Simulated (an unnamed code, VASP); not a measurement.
Two plane-wave programs on Ta2N

```
CELL_PARAMETERS angstrom
5.16097 0.00000 0.00000
-2.58049 4.46953 0.00000
0.00000 0.00000 5.01285
ATOMIC_POSITIONS crystal
Ta 0.65498 0.65498 0.75260
Ta 0.00000 0.34502 0.75260
Ta 0.34502 0.00000 0.75260
Ta 0.34502 0.34502 0.24740
Ta 0.00000 0.65498 0.24740
Ta 0.65498 0.00000 0.24740
N 0.66667 0.33333 0.50000
N 0.33333 0.66667 0.50000
N 0.00000 0.00000 0.00000
```

Alike in both runs: task single point; functional LDA; k mesh 9 × 9 × 8; occupations gaussian, width 0.15 eV; no spin polarisation.

|  | VASP | unnamed code |
| --- | --- | --- |
| version | VASP 6.6.1 | unnamed code |
| potentials or method | VASP PAW LDA potentials, release 64 (Ta_pv, N), cutoff 520 eV | scalar-relativistic, plane waves, PAW |
| valence electrons in the cell | 81 | 93 |

The unnamed code gave:

| Property | Result |
| --- | --- |
| gap on the k mesh at the Fermi level (eV) | none |
| pressure (GPa) | 0.8 |
| traceless stress, the component that is largest in VASP (GPa) | -6.59 |
| rms of the force components (eV/Å) | 0.786 |

Task: Estimate VASP's values.

Result: gap on the k mesh at the Fermi level (eV): none; pressure (GPa): 2.4; traceless stress, the component that is largest in VASP (GPa): -6.59; rms of the force components (eV/Å): 0.794.

LDA's correlation is that of Perdew and Zunger in VASP and of Perdew and Wang (1992) in the unnamed code. Atom by atom the forces differ by 0.012 eV/Å (rms over components). A gap of «none» marks a metal or a gap that the smearing closes. VASP's potentials hold 81 valence electrons a cell and the unnamed code's 93, so a difference there can come from the potentials and not from the codes.

Neither program's run includes spin-orbit coupling.

Time and hardware:

|  | VASP | unnamed code |
| --- | --- | --- |
| wall time | not given | 8.8 s |
| run on | 1 core | 4 threads |
| processor | Intel Xeon 6975P-C (Granite Rapids) | AMD EPYC 7R43 (Zen 3) |
| launch command | `mpirun -np 1 vasp_std > vasp.out` | `dft run input.yaml --threads 4 --pin off --max-ram 8192MiB --backend cpu --events-out ev --progress --plain --runs-dir out` |

Each run was timed once on a host shared with other jobs, which can slow it. A run may also have computed things that aren't shown. The unnamed code was a development build. These times show the scale of the cost.
